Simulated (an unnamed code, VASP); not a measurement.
**Two plane-wave programs on InTe4W**

File INCAR:

```
ALGO     = Normal         # electronic algorithm
EDIFF    = 1E-6           # SCF threshold, eV
ENCUT    = 500            # plane-wave cutoff, eV
GGA      = PE             # functional
GGA_COMPAT= False        
ISIF     = 2              # what is computed and relaxed
ISMEAR   = -4             # smearing method
LASPH    = True           # aspherical terms in the spheres
LCHARG   = False          # write CHGCAR
LREAL    = False          # projectors in reciprocal space
LWAVE    = False          # write WAVECAR
NBANDS   = 34             # bands
NELM     = 120            # most SCF steps
PREC     = Accurate       # precision mode
SIGMA    = 0.1            # smearing width, eV
```

Contents of KPOINTS:

```
k-points
0
Gamma
  6 6 10
```

File POSCAR:

```
InTe4W
1.0
    8.8578367122      0.0000000000      0.0000000000
    0.0000000000      8.8578367122      0.0000000000
    0.0000000000      0.0000000000      2.9126566347
In Te W
1 4 1
Direct
    0.0000000000      0.0000000000      0.5000000000
    0.3379690379      0.0000000000      0.0000000000
    0.6620309621      0.0000000000      0.0000000000
    0.0000000000      0.3379690379      0.0000000000
    0.0000000000      0.6620309621      0.0000000000
    0.5000000000      0.5000000000      0.0000000000
```

Input for the unnamed code:

```yaml
crystal:
  lattice:
    - [8.8578367122, 0.0, 0.0]
    - [0.0, 8.8578367122, 0.0]
    - [0.0, 0.0, 2.9126566347]
  atoms:
    - { symbol: In, position: [0.0, 0.0, 0.5] }
    - { symbol: Te, position: [0.3379690379, 0.0, 0.0] }
    - { symbol: Te, position: [0.6620309621, 0.0, 0.0] }
    - { symbol: Te, position: [0.0, 0.3379690379, 0.0] }
    - { symbol: Te, position: [0.0, 0.6620309621, 0.0] }
    - { symbol: W, position: [0.5, 0.5, 0.0] }
basis:
  ecutwfc: 420
kpoints:
  mp_grid: { grid: [6, 6, 10] }
hamiltonian:
  xc: pbe
scf:
  occupations: { method: tetrahedron_uncorrected }
  convergence: { dr2_threshold: 1.0e-08 }
output:
  forces: true
  eigenvalues: true
  stress: true
```

Alike in both runs: task single point; functional PBE; k mesh 6 × 6 × 10; no spin polarisation.

|  | VASP | unnamed code |
| --- | --- | --- |
| version | VASP 6.6.1 | unnamed code |
| potentials or method | VASP PAW PBE potentials, release 64 (In_d, Te, W_sv) | scalar-relativistic, plane waves, PAW |
| plane-wave cutoff (eV) | 500 | 420 |
| occupations | tetrahedron | tetrahedron-uncorrected |
| valence electrons in the cell | 51 | 91 |

```tsv
	VASP	unnamed code	unnamed code less VASP
gap on the k mesh at the Fermi level (eV)	none	none	-
pressure (GPa)	0.1	0.1	+0.01
traceless stress, the component that is largest in VASP (GPa)	0.38	0.36	-0.016
```

A gap of «none» marks a metal or a gap that the smearing closes. VASP's potentials hold 51 valence electrons a cell and the unnamed code's 91, so a difference there can come from the potentials and not from the codes. The unnamed code's warnings: band table not solved further, stress scf threshold loose.

Neither program's run includes spin-orbit coupling.

Cost of the runs:

- unnamed code: 91 s of wall time on 1 thread of an Intel Xeon at 2.5 GHz (Skylake/Cascade Lake), started by `dft run input.yaml --threads 1 --pin off --max-ram 2560MiB --backend cpu --events-out ev --progress --plain --runs-dir out`.

Each time is that of a single run on a shared host, so it is rough. A run may also have computed things that aren't shown. The unnamed code was a development build. These times show the scale of the cost.
